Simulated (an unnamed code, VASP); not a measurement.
# Two plane-wave programs on SiH6C

```xyz
8
Lattice="6.1500 0.0000 0.0000 0.0000 8.6974 0.0000 0.0000 0.0000 26.8746" Properties=species:S:1:pos:R:3 pbc="T T T"
C     4.6641    5.5285   17.0700
Si    5.8322    4.6273   15.9092
H     3.6172    5.4111   16.7728
H     4.9040    6.6025   17.1053
H     4.8059    5.1240   18.0823
H     7.1262    4.4810   16.6289
H     7.6999    2.9436   15.3734
H     5.2152    3.2535   15.5959
```

Alike in both runs: task single point; functional PBE; dispersion D3(BJ); k mesh 3 × 2 × 1; occupations gaussian, width 0.05 eV; no spin polarisation.

|  | VASP | unnamed code |
| --- | --- | --- |
| version | VASP 6.6.1 | unnamed code |
| potentials or method | VASP PAW PBE potentials, release 64 (C, Si, H) | scalar-relativistic, plane waves, PAW |
| plane-wave cutoff (eV) | 520 | 420 |
| valence electrons in the cell | 14 | 14 |

|  | VASP | unnamed code | unnamed code less VASP |
| --- | --- | --- | --- |
| gap on the k mesh at the Fermi level (eV) | 0.04 | 0.04 | -0.001 |
| rms of the force components (eV/Å) | 0.326 | 0.325 | -0.0012 |

Atom by atom the forces differ by 0.010 eV/Å (rms over components).

How long it took:

|  | VASP | unnamed code |
| --- | --- | --- |
| wall time | not given | 8.8 s |
| run on | 1 core | 4 threads |
| processor | Intel Xeon Platinum 8488C (Sapphire Rapids) | Intel Xeon Platinum 8259CL (Skylake/Cascade Lake) |
| launch command | `mpirun -np 1 vasp_std > vasp.out` | `dft run input.yaml --threads 4 --pin off --max-ram 10240MiB --backend cpu --events-out ev --progress --plain --runs-dir out` |

Each run was timed once on a shared host, so it is rough. A time includes anything else that the run computed. The unnamed code was a development build. These times show the scale of the cost.
